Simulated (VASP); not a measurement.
A run of VASP 6.6.1 is set up as follows.

The input INCAR:

```
SYSTEM = Mg
PREC = Accurate
ENCUT = 520
EDIFF = 1E-7
ISMEAR = 0
SIGMA = 0.15
LREAL = .False.
LASPH = .True.
NELM = 100
ALGO = Fast
ISIF = 2
LWAVE = .False.
LCHARG = .False.
GGA = PE
NBANDS = 9
```

KPOINTS

```
regular mesh
0
Gamma
  18 18 10
  0 0 0
```

POSCAR

```
Mg
1.0
    2.7278808026      0.0000000000      0.0000000000
   -1.3639404013      2.7793106748      0.0000000000
    0.0000000000      0.0000000000      5.2103300000
Mg
2
Direct
    0.3333333333      0.6666666667      0.2500000000
    0.6666666667      0.3333333333      0.7500000000
```

Potentials or basis: VASP PAW PBE potentials, release 64 (Mg).

Launch:

```sh
$ cat potpaw_PBE.64/Mg/POTCAR > POTCAR
$ mpirun -np 1 vasp_std > vasp.out
```

(1) Predict the pressure.

(2) What does it give for the largest force?

Results:

(1) 8.7 GPa.

(2) 0.154 eV/Å.

Caveat: the cell differs from its parent crystal (strain -0.1500 x Voigt [1, 0, 0, 0, 0, 0]); the stress differs along the axes, from 3 to 20 GPa.

Time and hardware: the PBE single point behind this (2 atoms in its input) took 2.1 min on one MPI rank of Intel Xeon Platinum 8259CL (Skylake/Cascade Lake). The host was shared, so the time is rough.
